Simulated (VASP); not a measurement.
# Bi (Im-3m) in VASP: single point with PBEsol

Aim: the single point of Bi with PBEsol.

All numbers are computed with VASP 6.6.1; they aren't measurements. Logs are shortened: lines on timing, memory, paths and dates and some standing lists are left out, and cuts for length are marked.

**1. The cell of the first run**

The structure is cubic, space group Im-3m (No. 229). Conventional cell: a = 3.917 Å, b = 3.917 Å, c = 3.917 Å, α = 90.00°, β = 90.00°, γ = 90.00°. Within 4.5 Å of Bi (site symmetry m-3m) lie 14 Bi at 3.39 to 3.92 Å.

This isn't the form of Bi at room conditions, which is rhombohedral.

**2. Single point, PBEsol**

The input, INCAR:

```
ALGO = Normal
EDIFF = 1E-6
ENCUT = 500
GGA = PS
GGA_COMPAT = False
ISIF = 2
ISMEAR = 0
LASPH = True
LCHARG = True
LELF = True
LREAL = False
LVHAR = True
LWAVE = False
NBANDS = 14
NELM = 120
PREC = Accurate
SIGMA = 0.1
```

The input, KPOINTS:

```
k-points
0
Gamma
  20 20 20
```

The input, POSCAR:

```
Bi
1.0
   -1.9586647245      1.9586647245      1.9586647245
    1.9586647245     -1.9586647245      1.9586647245
    1.9586647245      1.9586647245     -1.9586647245
Bi
1
Direct
    0.0000000000      0.0000000000      0.0000000000
```

Potentials or basis: VASP PAW PBE potentials, release 64 (Bi_d).

Launch:

```
cat potpaw_PBE.64/Bi_d/POTCAR > POTCAR
mpirun -np 1 vasp_std > vasp.out
```

OUTCAR:

```text
EDIFF = 1E-6
   ENCUT = 500
   GGA = PS
   ISIF = 2
   ISMEAR = 0
   LASPH = True
   LREAL = False
   NELM = 120
   PREC = Accurate

 ion  position               nearest neighbor table
   1  0.000  0.000  0.000-

  LATTYP: Found a body centered cubic cell.
 ALAT       =     3.9173294490

  Lattice vectors:

 A1 = (  -1.9586647245,   1.9586647245,   1.9586647245)
 A2 = (   1.9586647245,  -1.9586647245,   1.9586647245)
 A3 = (   1.9586647245,   1.9586647245,  -1.9586647245)

Analysis of symmetry for initial positions (statically):
=====================================================================
 Subroutine PRICEL returns:
 Original cell was already a primitive cell.

 Routine SETGRP: Setting up the symmetry group for a
 body centered cubic supercell.

 Subroutine GETGRP returns: Found 48 space group operations
 (whereof 48 operations were pure point group operations)
 out of a pool of 48 trial point group operations.

The static configuration has the point symmetry O_h .

Analysis of symmetry for dynamics (positions and initial velocities):
=====================================================================
 Subroutine PRICEL returns:
 Original cell was already a primitive cell.

 Routine SETGRP: Setting up the symmetry group for a
 body centered cubic supercell.

 Subroutine GETGRP returns: Found 48 space group operations
 (whereof 48 operations were pure point group operations)
 out of a pool of 48 trial point group operations.

The dynamic configuration has the point symmetry O_h .

 Subroutine INISYM returns: Found 48 space group operations
 (whereof 48 operations are pure point group operations),
 and found     1 'primitive' translations

----------------------------------------------------------------------------------------

                                     Primitive cell

  volume of cell :      30.0566

  direct lattice vectors                    reciprocal lattice vectors
    -1.958664724  1.958664724  1.958664724     0.000000000  0.255275951  0.255275951
     1.958664724 -1.958664724  1.958664724     0.255275951  0.000000000  0.255275951
     1.958664724  1.958664724 -1.958664724     0.255275951  0.255275951  0.000000000

  length of vectors
     3.392506818  3.392506818  3.392506818     0.361014712  0.361014712  0.361014712

  position of ions in fractional coordinates (direct lattice)
     0.000000000  0.000000000  0.000000000

  ion indices of the primitive-cell ions
   primitive index   ion index
                 1           1

----------------------------------------------------------------------------------------

 KPOINTS: k-points

Automatic generation of k-mesh.
 Grid dimensions read from file:
 generate k-points for:   20   20   20

 Generating k-lattice:

  Cartesian coordinates                     Fractional coordinates (reciprocal lattice)
     0.000000000  0.012763798  0.012763798     0.050000000  0.000000000  0.000000000
     0.012763798  0.000000000  0.012763798     0.000000000  0.050000000  0.000000000
     0.012763798  0.012763798  0.000000000     0.000000000  0.000000000  0.050000000

  Length of vectors
     0.018050736  0.018050736  0.018050736

  Shift w.r.t. Gamma in fractional coordinates (k-lattice)
     0.000000000  0.000000000  0.000000000

 Subroutine IBZKPT returns following result:
 ===========================================

 Found    256 irreducible k-points:

 Following reciprocal coordinates:
            Coordinates               Weight
  0.000000  0.000000  0.000000      1.000000
  0.050000  0.000000  0.000000     12.000000
  0.100000  0.000000  0.000000     12.000000
  0.150000  0.000000  0.000000     12.000000
  0.200000  0.000000  0.000000     12.000000
  0.250000  0.000000  0.000000     12.000000
[... 16 lines left out ...]
  0.200000  0.100000  0.000000     48.000000
  0.250000  0.100000  0.000000     48.000000
 [... further k-points ...]
   k-points           NKPTS =    256   k-points in BZ     NKDIM =    256   number of bands    NBANDS=     14
   number of dos      NEDOS =    301   number of ions     NIONS =      1
   total plane-waves  NPLWV =  21952
   dimension x,y,z NGX =    28 NGY =   28 NGZ =   28
   dimension x,y,z NGXF=    56 NGYF=   56 NGZF=   56
   ions per type =               1
   NGX,Y,Z   is equivalent  to a cutoff of  13.72, 13.72, 13.72 a.u.
   NGXF,Y,Z  is equivalent  to a cutoff of  27.44, 27.44, 27.44 a.u.
 SYSTEM =  unknown system
   PREC   = accura    normal or accurate (medium, high low for compatibility)
   ISTART =      0    job   : 0-new  1-cont  2-samecut
   ICHARG =      2    charge: 1-file 2-atom 10-const
   ISPIN  =      1    spin polarized calculation?
   LNONCOLLINEAR =      F non collinear calculations
   LSORBIT =      F    spin-orbit coupling
   LASPH  =      T    aspherical Exc in radial PAW
   ENCUT  =  500.0 eV  36.75 Ry    6.06 a.u.   6.19  6.19  6.19*2*pi/ulx,y,z
   NELM   =    120;   NELMIN=  2; NELMDL= -5     # of ELM steps
   EDIFF  = 0.1E-05   stopping-criterion for ELM
   LREAL  =      F    real-space projection
   EDIFFG = 0.1E-04   stopping-criterion for IOM
   NSW    =      0    number of steps for IOM
   IBRION =     -1    ionic relax: 0-MD 1-quasi-New 2-CG
   NFREE  =      0    steps in history (QN), initial steepest desc. (CG)
   ISIF   =      2    stress and relaxation
   ISYM   =      2    0-nonsym 1-usesym 2-fastsym
   POTIM  = 0.5000    time-step for ionic-motion
   TEBEG  =    0.0;   TEEND  =   0.0 temperature during run
   PSTRESS=    0.0 pullay stress
   NELECT =      15.0000    total number of electrons
   NUPDOWN=      -1.0000    fix difference up-down
   EMIN   =  10.00;   EMAX   =-10.00  energy-range for DOS
   EFERMI =   0.00;   METHOD = LEGACY
   ISMEAR =     0;   SIGMA  =   0.10  broadening in eV -4-tet -1-fermi 0-gaus
   EFERMI_NEDOS =   21; number of points for ismear=-14 and -15
   IALGO  =     38    algorithm
   IMIX   =      4    mixing-type and parameters
     AMIX     =   0.40;   BMIX     =  1.00
     AMIX_MAG =   1.60;   BMIX_MAG =  1.00
  volume/ion in A,a.u.               =      30.06       202.83
  Fermi-wavevector in a.u.,A,eV,Ry     =   1.298549  2.453903 22.942560  1.686231
  Thomas-Fermi vector in A             =   2.429871
   LORBIT       =      0    0 simple, 1 ext, 2 COOP (PROOUT), +10 PAW based schemes
   GGA     = PS    functional components
   LHFCALC =     F    Hartree Fock is set to
   AEXX    =    0.0000 exact exchange contribution
   IVDW    =     0    specifies the selected vdW correction
   LEPSILON=     F    determine dielectric tensor
   LRPA    =     F    only Hartree local field effects (RPA)
 non-spin polarized calculation
 Gauss-broadening in eV      SIGMA  =   0.10
  energy-cutoff  :      500.00
  volume of cell :       30.06
 maximum number of plane-waves:       784
 NGX is ok and might be reduce to    28

 number of electron      14.9999999 magnetization

 Free energy of the ion-electron system (eV)
  ---------------------------------------------------
  ext. energy  EPLUGINS =         0.00000000
  ---------------------------------------------------
  free energy    TOTEN  =        -4.22297535 eV

  energy without entropy =       -4.22028826  energy(sigma->0) =       -4.22163181

 E-fermi :   8.1539     XC(G=0): -10.6060

 val. band max:        8.1230720829   @ k =  -0.4000   0.5000   0.3000
 cond. band min:       8.1866018185   @ k =  -0.3500   0.3500   0.2500
 fundamental gap:      0.0635297356
 Fermi energy:         8.1538938217

 k-point     1 :       0.0000    0.0000    0.0000
  band No.  band energies     occupation
      1     -14.7916      2.00000
      2     -14.7916      2.00000
      3     -14.7916      2.00000
      4     -14.6457      2.00000
      5     -14.6457      2.00000
      6      -5.5928      2.00000
      7      13.5571      0.00000
      8      13.5571      0.00000
      9      13.5571      0.00000
     10      17.7430      0.00000
     11      18.6691      0.00000
     12      18.6691      0.00000
     13      18.6691      0.00000
     14      20.1037      0.00000

 k-point     2 :       0.0500    0.0000    0.0000
  band No.  band energies     occupation
      1     -14.7927      2.00000
      2     -14.7897      2.00000
      3     -14.7858      2.00000
      4     -14.6470      2.00000
      5     -14.6459      2.00000
      6      -5.5452      2.00000
      7      13.0044      0.00000
      8      13.4006      0.00000
      9      13.5107      0.00000
     10      18.0067      0.00000
     11      18.2958      0.00000
     12      18.4057      0.00000
     13      18.5853      0.00000
     14      20.3173      0.00000

 k-point     3 :       0.1000    0.0000    0.0000
  band No.  band energies     occupation
      1     -14.7959      2.00000
      2     -14.7843      2.00000
      3     -14.7692      2.00000
      4     -14.6507      2.00000
      5     -14.6464      2.00000
      6      -5.4026      2.00000
      7      11.7810      0.00000
      8      12.9902      0.00000
      9      13.3737      0.00000
     10      17.2538      0.00000
     11      17.9262      0.00000
     12      18.4506      0.00000
     13      19.0620      0.00000
     14      20.9079      0.00000

 k-point     4 :       0.1500    0.0000    0.0000
  band No.  band energies     occupation
      1     -14.8010      2.00000
      2     -14.7767      2.00000
      3     -14.7433      2.00000
      4     -14.6559      2.00000
      5     -14.6473      2.00000
      6      -5.1668      2.00000
      7      10.3431      0.00000
      8      12.4422      0.00000
      9      13.1571      0.00000
     10      16.5092      0.00000
     11      17.4499      0.00000
     12      18.4153      0.00000
     13      19.7469      0.00000
     14      21.7101      0.00000

 k-point     5 :       0.2000    0.0000    0.0000
  band No.  band energies     occupation
      1     -14.8073      2.00000
      2     -14.7688      2.00000
      3     -14.7104      2.00000
      4     -14.6612      2.00000
      5     -14.6485      2.00000
      6      -4.8410      2.00000
      7       8.8692      0.00000
      8      11.8542      0.00000
      9      12.8855      0.00000
     10      15.8811      0.00000
     11      17.0248      0.00000
[... 276 lines left out ...]
 k-point    22 :       0.1500    0.1000    0.0000
  band No.  band energies     occupation
      1     -14.8005      2.00000
      2     -14.7737      2.00000
      3     -14.6980      2.00000
      4     -14.6638      2.00000
      5     -14.6491      2.00000
      6      -4.7033      2.00000
      7       8.6017      0.00000
      8      11.1792      0.00000
      9      12.4065      0.00000
     10      16.5288      0.00000
     11      17.1802      0.00000
     12      18.6513      0.00000
     13      20.4422      0.00000
     14      21.5955      0.00000

 k-point    23 :       0.2000    0.1000    0.0000
  band No.  band energies     occupation
      1     -14.8065      2.00000
      2     -14.7652      2.00000
      3     -14.6691      2.00000
      4     -14.6649      2.00000
      5     -14.6500      2.00000
      6      -4.2988      2.00000
      7       7.3337      2.00000
      8      10.4847      0.00000
      9      12.0730      0.00000
     10      16.0881      0.00000
     11      17.3203      0.00000
     12      18.5210      0.00000
     13      21.3086      0.00000
     14      22.1007      0.00000

 k-point    24 :       0.2500    0.1000    0.0000
  band No.  band energies     occupation
      1     -14.8127      2.00000
      2     -14.7592      2.00000
      3     -14.6683      2.00000
      4     -14.6533      2.00000
      5     -14.6328      2.00000
      6      -3.8270      2.00000
      7       6.0968      2.00000
      8       9.9069      0.00000
      9      11.7666      0.00000
     10      15.7220      0.00000
     11      17.3727      0.00000
     12      18.5923      0.00000
     13      21.8105      0.00000
     14      23.0921      0.00000

 [... further k-points ...]
[... 5 lines left out ...]
  --------------------------------------------------------------------------------------
  -------------------------------------------------------------------------------------
  Total       -0.0156619     -0.0156619     -0.0156619     -0.0000000      0.0000000      0.0000000
  in kB       -0.8348626     -0.8348626     -0.8348626     -0.0000000      0.0000000      0.0000000
  external PRESSURE =      -0.8348626 kB  Pullay stress =       0.0000000 kB

 VOLUME and BASIS-vectors are now :
 -----------------------------------------------------------------------------
  energy-cutoff  :      500.00
  volume of cell :       30.06
      direct lattice vectors                 reciprocal lattice vectors
    -1.958664724  1.958664724  1.958664724     0.000000000  0.255275951  0.255275951
     1.958664724 -1.958664724  1.958664724     0.255275951  0.000000000  0.255275951
     1.958664724  1.958664724 -1.958664724     0.255275951  0.255275951  0.000000000

 POSITION                                       TOTAL-FORCE (eV/Angst)
 -----------------------------------------------------------------------------------
      0.00000      0.00000      0.00000        -0.000000      0.000000      0.000000
 -----------------------------------------------------------------------------------
    total drift:                               -0.000000     -0.000000     -0.000000

  FREE ENERGIE OF THE ION-ELECTRON SYSTEM (eV)
  ---------------------------------------------------
  free  energy   TOTEN  =        -4.2229753488 eV

  energy  without entropy=       -4.2202882640  energy(sigma->0) =       -4.22163181
```

It took 91 s on 1 thread of Intel Xeon 8481C, shared host; peak memory 0.22 GiB.

What came out:

- Free energy: -4.2230 eV
- Pressure: -0.1 GPa
- Band gap on the k mesh: zero (an odd number of electrons rules out a gap without spin polarisation)

Levels at points of the mesh, in eV from the Fermi level:
| k point | band 4 | band 5 | band 6 | band 7 | band 8 | band 9 | band 10 | band 11 |
| --- | --- | --- | --- | --- | --- | --- | --- | --- |
| (0.00, 0.00, 0.00) | -22.80 | -22.80 | -13.75 | 5.40 | 5.40 | 5.40 | 9.59 | 10.52 |
| (0.50, 0.00, 0.00) | -22.81 | -22.71 | -10.50 | -5.26 | 1.67 | 3.58 | 6.11 | 7.69 |
| (0.50, 0.50, 0.50) | -22.73 | -22.73 | -8.23 | -1.85 | -1.85 | -1.85 | 3.52 | 3.52 |

Caveat: the PAW data sets were made with another functional, which shifts forces and pressure a little; spin-orbit coupling is left out, which moves the levels of the heavy elements.

The gap in the log of VASP goes by the Fermi energy; the results here count the filled bands.